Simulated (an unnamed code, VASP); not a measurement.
Ni, level by level in two programs

```
Ni
1.0
     0.00000    1.73757    1.73757
     1.73757    0.00000    1.73757
     1.73757    1.73757    0.00000
Ni
1
Direct
  0.00000 0.00000 0.00000
```

Single points on this cell with VASP 6.6.1 and the unnamed code. Each row is one pair of runs. Alike in all rows: spin: collinear, typed start; smearing: fermi-dirac, width 0.05 eV.

```tsv
level	k mesh	VASP's potentials, cutoff	unnamed code's potentials, cutoff	gap on the k mesh at the Fermi level (eV), VASP	gap on the k mesh at the Fermi level (eV), the unnamed code	net moment per atom (μB), VASP	net moment per atom (μB), the unnamed code
r2SCAN	13 × 13 × 13	VASP PAW PBE potentials, release 64 (Ni_sv_GW), 760 eV	unnamed-code PAW, 500 eV	none	none	0.72	0.70
B3LYP	7 × 7 × 7	VASP PAW PBE potentials, release 64 (Ni_sv_GW), 510 eV	unnamed-code PAW, 420 eV	none	none	0.85	0.85
PBE0	8 × 8 × 8	VASP PAW PBE potentials, release 64 (Ni), 520 eV	unnamed-code PAW, 420 eV	none	none	0.70	0.70
```

Net moment per atom (μB): the two programs differ by at most 0.012.

VASP's potentials hold 10 valence electrons a cell and the unnamed code's 18 in some rows, so a difference there can come from the potentials and not from the codes.

A gap of «none» marks a metal or a gap that the smearing closes.

The k mesh is coarse in some rows, so the values compare programs but aren't converged. Noted on the unnamed code's runs: the magnetic or orbital state may not be the lowest.

Wall times: r2SCAN single point in the unnamed code, 4.5 s on 2 threads. Between them, the runs used 1 to 2 threads of various AMD EPYC, Arm Neoverse and Intel Xeon processors, plus one NVIDIA H100 GPU for one of the runs. Each time covers all that its run computed. The hosts were shared, so the times are rough. The unnamed code was a development build.
